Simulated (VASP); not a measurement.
## Al24H3NO36: single point with PBE+D3(BJ)

System: Al24H3NO36, a slab with vacuum.

```xyz
64
Lattice="9.5180 0.0000 0.0000 -4.7590 8.2428 0.0000 0.0000 0.0000 21.5063" Properties=species:S:1:pos:R:3 pbc="T T T"
Al    0.0000    0.0000    4.6652
Al    2.3952    1.3842    6.5268
Al   -0.0152   -0.0068    7.6455
Al    2.3795    1.3738    2.5000
Al    0.0000    2.7476    4.1760
Al    0.0031    2.7676    6.8133
Al   -2.3795    4.1214    4.6652
Al    0.0179    5.4810    6.5663
Al   -2.3888    4.1209    7.7261
Al    0.0000    5.4952    2.5000
Al   -2.3795    6.8690    4.1760
Al   -2.3823    6.8690    6.8367
Al    4.7590    0.0000    4.6652
Al    7.1324    1.3771    6.5801
Al    4.7622    0.0030    7.7271
Al    7.1385    1.3738    2.5000
Al    4.7590    2.7476    4.1760
Al    4.7313    2.7601    6.8234
Al    2.3795    4.1214    4.6652
Al    4.7273    5.4797    6.5632
Al    2.4051    4.1767    8.2254
Al    4.7590    5.4952    2.5000
Al    2.3795    6.8690    4.1760
Al    2.3733    6.8399    6.8223
O     1.4574    0.0000    3.3380
O    -0.7287    1.2621    3.3380
O     1.6508    2.8593    3.3380
O     3.8651    1.4462    7.7203
O     1.5906    2.6758    7.7192
O     1.6853    0.0659    7.7058
O    -1.4999    2.7636    5.5641
O     0.7326    1.4495    5.5629
O     0.7352    4.0115    5.5300
O    -0.9221    4.1214    3.3380
O    -3.1082    5.3836    3.3380
O    -0.7287    6.9807    3.3380
O     1.5055    5.5328    7.6834
O    -0.8086    6.7560    7.7179
O    -0.6901    4.1619    7.7294
O    -3.8775    6.8938    5.5735
O    -1.6529    5.5704    5.5637
O    -1.6214    8.1449    5.5534
O     6.2164    0.0000    3.3380
O     4.0303    1.2621    3.3380
O     6.4098    2.8593    3.3380
O     8.6492    1.4615    7.7194
O     6.3087    2.6357    7.7217
O     6.4574    0.0304    7.7199
O     3.2842    2.7424    5.5184
O     5.4894    1.4415    5.5673
O     5.5162    4.0289    5.5548
O     3.8369    4.1214    3.3380
O     1.6508    5.3836    3.3380
O     4.0303    6.9807    3.3380
O     6.2441    5.5680    7.7193
O     3.9362    6.7437    7.7285
O     4.0319    4.1632    7.6819
O     0.8890    6.8876    5.5550
O     3.1131    5.6011    5.5125
O     3.1543    8.1633    5.5803
N     2.3760    4.0850   10.1447
H     2.2954    2.8364    9.7913
H     1.5140    4.3657   10.5664
H     3.0831    4.5423   10.5625
```

| Property | Result |
| --- | --- |
| Program | VASP 6.6.1 |
| Task | single point |
| Functional | PBE |
| Dispersion | D3(BJ) |
| Potentials or basis | VASP PAW PBE potentials, release 64 (Al, O, N, H) |
| Cutoff | 520 eV |
| k mesh | 1 × 1 × 1 |
| Occupations | gaussian, width 0.03 eV |
| Spin | no spin polarisation |
| Dipole correction | no |
| Further INCAR settings | LREAL = Auto; ALGO = Normal; EDIFF = 1e-06; NBANDS = 186; NELMDL = -8 |

- Largest force: 7.507 eV/Å
- Dispersion energy per atom: -0.155 eV

Forces on the atoms (eV/Å):
```
Al  -0.001  0.017 -2.529
Al  -0.343  0.400  0.460
Al   0.150  0.190  0.054
Al   0.031  0.042  6.568
Al   0.035  0.150 -0.504
Al   0.573 -0.052  0.390
Al   0.014  0.019 -2.372
Al   0.036 -0.089 -0.024
Al   0.061 -0.003 -0.015
Al   0.021 -0.034  6.580
Al   0.036 -0.019 -0.486
Al  -0.048  0.095  0.017
Al   0.013 -0.003 -2.422
Al   0.083  0.003  0.016
Al  -0.004 -0.020 -0.016
Al  -0.001  0.011  6.588
Al  -0.123 -0.028 -0.478
Al  -0.047 -0.057 -0.088
Al  -0.056  0.005 -1.693
Al   0.024  0.063 -0.072
Al  -0.699 -0.181 -1.472
Al  -0.053 -0.006  6.577
Al   0.075 -0.141 -0.490
Al  -0.013  0.007 -0.037
O    1.884  0.465 -1.185
O   -1.380  1.400 -1.197
O   -0.527 -1.978 -1.351
O    0.108  0.034  0.095
O    0.416  0.512  0.388
O    0.072 -0.234 -0.070
O   -0.034  0.006 -0.017
O   -0.038 -0.047 -0.096
O   -0.059  0.071 -0.134
O    1.826  0.508 -1.297
O   -1.366  1.435 -1.187
O   -0.540 -1.896 -1.232
O   -0.069  0.275 -0.027
O    0.007 -0.045  0.015
O   -0.069  0.090  0.026
O   -0.006 -0.041 -0.018
O   -0.011  0.014  0.002
O    0.014 -0.001 -0.013
O    1.943  0.501 -1.194
O   -1.356  1.319 -1.318
O   -0.523 -1.917 -1.229
O   -0.208 -0.027 -0.061
O   -0.069 -0.018  0.015
O    0.031 -0.014  0.016
O    0.117  0.003 -0.069
O    0.013  0.006  0.016
O   -0.020  0.011  0.041
O    1.964  0.535 -1.360
O   -1.463  1.419 -1.360
O   -0.466 -1.805 -1.289
O   -0.049 -0.008  0.019
O   -0.036 -0.082  0.021
O    0.176  0.029  0.172
O    0.010  0.002  0.008
O    0.021  0.011  0.020
O   -0.033 -0.027 -0.012
N   -3.529 -5.520 -3.666
H    0.564  3.635  1.813
H   -0.941 -0.067  0.166
H    3.864  1.076  1.997
```

Levels at points of the mesh, in eV from the Fermi level:
```csv
k point,band 144,band 145,band 146,band 147,band 148,band 149,band 150,band 151,band 152,band 153
"(0.00, 0.00, 0.00)",-0.54,-0.53,-0.50,-0.18,-0.17,0.25,0.67,0.69,0.69,2.97
```

Run time: 24 min on 1 thread of Oxide Virtual Turin-like Processor, on a shared host, peak memory 1.5 GiB.

Caveat: the k points lie up to 0.76 Å⁻¹ apart; there is no dipole correction, which matters where the two faces differ.
